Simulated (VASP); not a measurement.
Ti7Al24 (a cell with a defect): relaxation of the atoms with PBE

The system is Ti7Al24 (a cell with a defect).

```
Ti Al
1.0
     7.68950    0.00000    0.00000
     0.00000    7.68950    0.00000
     0.00000    0.00000    8.62372
Ti Al
7 24
Cartesian
  0.0220 0.0343 0.0003
  0.0220 3.8353 -0.0002
  1.9224 1.9224 4.3119
  3.8228 0.0344 -0.0002
  5.7670 1.9348 4.3118
  3.8227 3.8352 0.0002
  5.7671 5.7796 4.3116
  0.0506 0.0630 4.3115
  1.9223 1.9348 0.0001
  -0.0866 1.9351 2.1589
  1.9225 -0.0744 6.4647
  -0.0863 1.9345 6.4645
  1.9223 -0.0744 2.1589
  0.0000 3.8448 4.3119
  1.9224 5.7795 0.0000
  -0.0341 5.7796 2.1451
  1.9224 3.8448 6.4678
  -0.0340 5.7794 6.4784
  1.9224 3.8448 2.1559
  3.7946 0.0624 4.3115
  5.7672 1.9348 0.0000
  3.9313 1.9344 2.1591
  5.7670 -0.0215 6.4784
  3.9312 1.9350 6.4645
  5.7672 -0.0217 2.1452
  3.8448 3.8448 4.3119
  5.7671 5.7795 0.0001
  3.8789 5.7794 2.1453
  5.7673 3.8911 6.4784
  3.8788 5.7796 6.4783
  5.7669 3.8911 2.1452
```

```json
{"Program": "VASP 6.6.1", "Task": "relaxation of the atoms", "Functional": "PBE", "Potentials or basis": "VASP PAW PBE potentials, release 64 (Ti_sv, Al)", "Cutoff": "450 eV", "k mesh": "1 × 1 × 1", "Occupations": "methfessel-paxton, width 0.1 eV", "Spin": "no spin polarisation", "Dipole correction": "no", "Further INCAR settings": "LREAL = Auto; ALGO = Normal; EDIFF = 1e-07; IBRION = 2; EDIFFG = -0.02; NSW = 90"}
```

```json
{"Energy gained by relaxing": "16.4 meV/atom", "Ionic steps": "11", "Pressure after relaxing": "-0.9 GPa", "Largest force after relaxing": "0.018 eV/Å"}
```

Forces in eV/Å, atoms in the order of the input:
```
Ti   0.002  0.002  0.000
Ti   0.002 -0.001  0.000
Ti   0.000  0.010  0.000
Ti  -0.002  0.002  0.000
Ti   0.000 -0.002  0.000
Ti  -0.002 -0.001  0.000
Ti   0.000  0.005  0.000
Al   0.016 -0.009  0.000
Al   0.000 -0.004  0.000
Al   0.004 -0.001  0.000
Al   0.000 -0.004  0.005
Al   0.004 -0.001  0.000
Al   0.000 -0.004 -0.005
Al   0.014  0.008  0.000
Al   0.000 -0.003  0.000
Al   0.003  0.002 -0.008
Al   0.000 -0.002  0.005
Al   0.004  0.002  0.009
Al   0.000 -0.002 -0.005
Al  -0.016 -0.009  0.000
Al   0.000  0.002  0.000
Al  -0.004 -0.001  0.000
Al   0.000 -0.001  0.002
Al  -0.004 -0.001  0.000
Al   0.000 -0.001 -0.002
Al  -0.014  0.008  0.000
Al   0.000  0.001  0.000
Al  -0.003  0.002 -0.008
Al   0.000 -0.001  0.002
Al  -0.004  0.002  0.009
Al   0.000  0.000 -0.002
```

Stress tensor (GPa, compression positive):
```
-1.81  0.00  0.00
 0.00 -1.81  0.00
 0.00  0.00  1.01
```

The path:
| step | energy change (eV) | largest force (eV/Å) | pressure (GPa) |
| --- | --- | --- | --- |
| 1 | 0.0000 | 1.0105 | -0.67 |
| 2 | -0.2992 | 0.6912 | -0.88 |
| 3 | -0.4563 | 0.4131 | -0.99 |
| 4 | -0.4853 | 0.1433 | -0.98 |
| 5 | -0.4913 | 0.1404 | -0.95 |
| 6 | -0.5016 | 0.0894 | -0.92 |
| 7 | -0.5053 | 0.0884 | -0.88 |
| 8 | -0.5054 | 0.0662 | -0.89 |
| 9 | -0.5080 | 0.0401 | -0.87 |
| 10 | -0.5086 | 0.0362 | -0.87 |
| 11 | -0.5090 | 0.0181 | -0.87 |

Final structure:
```
Ti Al
1.0
     7.68950    0.00000    0.00000
     0.00000    7.68950    0.00000
     0.00000    0.00000    8.62372
Ti Al
7 24
Direct
  0.00278 0.99821 0.00000
  0.00279 0.50386 0.00000
  0.25000 0.25094 0.50000
  0.49722 0.99821 0.00000
  0.75000 0.25112 0.49999
  0.49722 0.50386 0.00000
  0.75000 0.75097 0.49999
  0.00616 0.99479 0.49999
  0.25000 0.25112 0.99999
  0.99548 0.25107 0.24880
  0.25000 0.01183 0.74911
  0.99548 0.25107 0.75119
  0.25000 0.01182 0.25088
  0.00626 0.50730 0.50000
  0.25000 0.75107 0.99999
  0.98929 0.75103 0.25100
  0.25000 0.49035 0.74904
  0.98929 0.75103 0.74898
  0.25000 0.49035 0.25096
  0.49385 0.99479 0.49999
  0.75000 0.25096 0.00000
  0.50453 0.25107 0.24880
  0.75000 0.00547 0.75118
  0.50452 0.25107 0.75119
  0.75000 0.00547 0.24881
  0.49374 0.50730 0.50000
  0.75000 0.75096 0.00000
  0.51072 0.75104 0.25100
  0.75000 0.49663 0.75116
  0.51072 0.75103 0.74898
  0.75000 0.49663 0.24884
```

Levels at points of the mesh, in eV from the Fermi level:
| k point | band 74 | band 75 | band 76 | band 77 | band 78 | band 79 | band 80 | band 81 | band 82 | band 83 |
| --- | --- | --- | --- | --- | --- | --- | --- | --- | --- | --- |
| (0.00, 0.00, 0.00) | -0.90 | -0.89 | -0.86 | -0.09 | -0.03 | 0.03 | 0.13 | 0.35 | 0.35 | 0.72 |

It took 14 min on 1 thread of Intel Xeon 8481C, on a shared host, peak memory 0.44 GiB.

Caveat: the k points lie up to 0.82 Å⁻¹ apart, too coarse for converged energies, forces and pressures.
